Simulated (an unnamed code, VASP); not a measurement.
**One calculation of CaSe, two programs**

INCAR

```
PREC = Accurate
ENCUT = 400
EDIFF = 1E-6
ISMEAR = 0
SIGMA = 0.1
LREAL = False
LASPH = True
NELM = 120
ALGO = Normal
ISIF = 2
LWAVE = False
LCHARG = False
LDIPOL = True
IDIPOL = 3
DIPOL = 0.5 0.5 0.500
GGA = PE
NBANDS = 15
GGA_COMPAT = False
NELMDL = -8
```

KPOINTS

```
Automatic mesh
0
Gamma
  4 4 1
```

POSCAR

```
CaSe
1.0
    4.2983344000      0.0000000000      0.0000000000
    0.0000000000      4.2983344000      0.0000000000
    0.0000000000      0.0000000000     14.0000000000
Ca Se
1 1
Direct
    0.0000000000      0.0000000000      0.5000000000
    0.5000000000      0.5000000000      0.5000000000
```

Input for the unnamed code:

```yaml
crystal:
  lattice:
    - [4.2983344, 0.0, 0.0]
    - [0.0, 4.2983344, 0.0]
    - [0.0, 0.0, 14.0]
  atoms:
    - { symbol: Ca, position: [0.0, 0.0, 0.5] }
    - { symbol: Se, position: [0.5, 0.5, 0.5] }
  periodic: [true, true, false]
basis:
  ecutwfc: 420
kpoints:
  mp_grid: { grid: [4, 4, 1] }
hamiltonian:
  xc: pbe
scf:
  occupations: { method: gaussian, width: 0.1 }
  lower_state_search: "off"
output:
  forces: true
  stress: true
  eigenvalues: true
```

Change from the starting cell: species swapped into a sheet of the NaI type.

Alike in both runs: task single point; functional PBE; k mesh 4 × 4 × 1; occupations gaussian, width 0.1 eV; no spin polarisation.

|  | VASP | unnamed code |
| --- | --- | --- |
| version | VASP 6.6.1 | unnamed code |
| potentials or method | VASP PAW PBE potentials, release 64 (Ca_sv, Se) | scalar-relativistic, plane waves, PAW |
| plane-wave cutoff (eV) | 400 | 420 |
| valence electrons in the cell | 16 | 26 |

|  | VASP | unnamed code | unnamed code less VASP |
| --- | --- | --- | --- |
| gap on the k mesh at the Fermi level (eV) | 2.23 | 2.23 | +0.003 |
| least direct gap on the mesh (eV) | 2.39 | 2.40 | +0.008 |

VASP's potentials hold 16 valence electrons a cell and the unnamed code's 26, so a difference there can come from the potentials and not from the codes. The unnamed code's warnings: slab cell height set.

Time and hardware:

|  | unnamed code | VASP |
| --- | --- | --- |
| wall time | 4.4 s | not given |
| run on | 1 thread | 1 core |
| processor | Arm Neoverse V1 | Intel Xeon 8259CL |
| launch command | `dft run input.yaml --threads 1 --pin off --max-ram 2048MiB --backend cpu --events-out ev --progress --plain --runs-dir out` | `mpirun -np 1 vasp_std > vasp.out` |

Each time is that of a single run on a host shared with other jobs, which can slow it. A time includes anything else that the run computed. The unnamed code was a development build. These times show the scale of the cost.
